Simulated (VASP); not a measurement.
A run of VASP 6.6.1 is set up as follows.

INCAR

```
SYSTEM = GeN
PREC = Accurate
ENCUT = 800
EDIFF = 1E-7
ISMEAR = 0
SIGMA = 0.01
LREAL = .FALSE.
LASPH = .TRUE.
NELM = 300
ALGO = All
ISIF = 3
LWAVE = .FALSE.
LCHARG = .FALSE.
GGA = PE
IBRION = 2
NSW = 80
EDIFFG = -0.001
GGA_COMPAT = .FALSE.
NELMIN = 4
ISEARCH = 1
KPAR = 4
```

File KPOINTS:

```
regular mesh
0
G
  10 10 10
  0 0 0
```

The input POSCAR:

```
GeN
1.0
   -1.5475666822      3.8289127779      2.5704005252
    1.5475666822     -3.8289127779      2.5704005252
    1.5475666822      3.8289127779     -2.5704005252
Ge N
2 2
Direct
    0.2707843264      0.6061382648      0.6646460617
    0.9414922031      0.6061382648      0.3353539383
    0.0111498159      0.2625783527      0.7485714632
    0.5140068896      0.2625783527      0.2514285368
```

Potentials or basis: VASP PAW PBE potentials, release 64 (Ge_d, N).

Launch:

```sh
$ cat potpaw_PBE.64/Ge_d/POTCAR potpaw_PBE.64/N/POTCAR > POTCAR
$ mpirun -np 4 vasp_std > vasp.out
```

(1) What does it give for the relaxed volume?

(2) Predict the space group after relaxing (to 0.1 Å).

(3) Estimate the relaxed cell.

(4) Estimate the band gap on the k mesh.

Results:

(1) 15.21 Å³/atom.

(2) Imm2 (No. 44).

(3) a = 4.864 Å, b = 4.864 Å, c = 4.864 Å, α = 142.93°, β = 76.11°, γ = 116.24°.

(4) 0.67 eV.

Cost: the PBE cell relaxation behind this (4 atoms in its input) needed 29 min on 4 MPI ranks of Intel Xeon 6975P-C (Granite Rapids). The host was shared with other jobs, which can slow a run.
